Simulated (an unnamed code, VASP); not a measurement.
## Two plane-wave programs on ZrO2

Contents of POSCAR:

```
ZrO2
1.0
    3.4392911265      0.0000000000      0.0000000000
    0.0000000000      3.4392911265      0.0000000000
    0.0000000000      0.0000000000      4.9927098773
Zr O
2 4
Direct
    0.0000000000      0.0000000000      0.0000000000
    0.5000000000      0.5000000000      0.5000000000
    0.0000000000      0.5000000000      0.2846369022
    0.0000000000      0.5000000000      0.7846369022
    0.5000000000      0.0000000000      0.7153630978
    0.5000000000      0.0000000000      0.2153630978
```

The input INCAR.step1:

```
SYSTEM = ZrO2
PREC = Accurate ; ENCUT = 580
ISMEAR = 0 ; SIGMA = 0.02
LREAL = .False. ; LASPH = .True.
NELM = 120 ; GGA = PE
ALGO = Normal ; EDIFF = 1E-5
LWAVE = .True. ; LCHARG = .False.
GGA_COMPAT = .False. ; IBRION = 2
EDIFFG = -0.01 ; NELMIN = 4
NSW = 100 ; KPAR = 4
```

File INCAR.step2:

```
SYSTEM = ZrO2
PREC = Accurate ; ENCUT = 580
EDIFF = 1E-7 ; ISMEAR = 0
SIGMA = 0.02 ; LREAL = .False.
LASPH = .True. ; NELM = 120
ALGO = Normal ; ISIF = 2
LWAVE = .False. ; LCHARG = .False.
METAGGA = R2SCAN ; LMIXTAU = .True.
IBRION = 2 ; NSW = 60
EDIFFG = -0.008 ; ISTART = 1
GGA_COMPAT = .False. ; NELMIN = 4
KPAR = 4
```

Contents of KPOINTS:

```
Automatic mesh
0
Gamma
  6 6 6
  0 0 0
```

Input for the unnamed code:

```yaml
crystal:
  lattice:
    - [3.4392911265, 0.0, 0.0]
    - [0.0, 3.4392911265, 0.0]
    - [0.0, 0.0, 4.9927098773]
  atoms:
    - { symbol: Zr, position: [0.0, 0.0, 0.0] }
    - { symbol: Zr, position: [0.5, 0.5, 0.5] }
    - { symbol: O, position: [0.0, 0.5, 0.2846369022] }
    - { symbol: O, position: [0.0, 0.5, 0.7846369022] }
    - { symbol: O, position: [0.5, 0.0, 0.7153630978] }
    - { symbol: O, position: [0.5, 0.0, 0.2153630978] }
basis:
  ecutwfc: 500
kpoints:
  mp_grid: { grid: [6, 6, 6] }
hamiltonian:
  xc: r2scan
scf:
  occupations: { method: gaussian, width: 0.02 }
output:
  forces: true
  stress: true
  eigenvalues: true
relax:
  adjacent_minimum: "off"
  f_tol: 0.008
  max_steps: 40
```

Change from the starting cell: equal strain along all axes, cell held, atoms relaxed: -4.5 %.

Alike in both runs: task relaxation of the atoms; functional r2SCAN; k mesh 6 × 6 × 6; occupations gaussian, width 0.02 eV; no spin polarisation.

|  | VASP | unnamed code |
| --- | --- | --- |
| version | VASP 6.6.1 | unnamed code |
| potentials or method | VASP PAW PBE potentials, release 64 (Zr_sv, O) | scalar-relativistic, plane waves, PAW |
| plane-wave cutoff (eV) | 580 | 500 |
| valence electrons in the cell | 48 | 48 |

VASP gave:

```
gap on the k mesh at the Fermi level, each at its own relaxed structure (eV) : 4.51
```

**Question.** Estimate the unnamed code's values.

**Answer.** gap on the k mesh at the Fermi level, each at its own relaxed structure (eV): 4.56.

VASP's potentials were made for PBE, not for r2SCAN. The unnamed code's warnings: stress scf threshold loose.

Cost of the runs:

|  | unnamed code | VASP |
| --- | --- | --- |
| wall time | 44 s | not given |
| run on | 1 thread | 4 cores (one MPI rank each) |
| processor | Arm Neoverse V2 | Intel Xeon Platinum 8259CL (Skylake/Cascade Lake) |
| launch command | `dft run input.yaml --threads 1 --pin off --max-ram 2560MiB --backend cpu --events-out ev --progress --plain --runs-dir out` | `mpirun -np 4 vasp_std > vasp.out` |

Each run was timed once on a shared host, so it is rough. The unnamed code's time covers its whole relaxation, of 4 steps. The unnamed code was a development build.
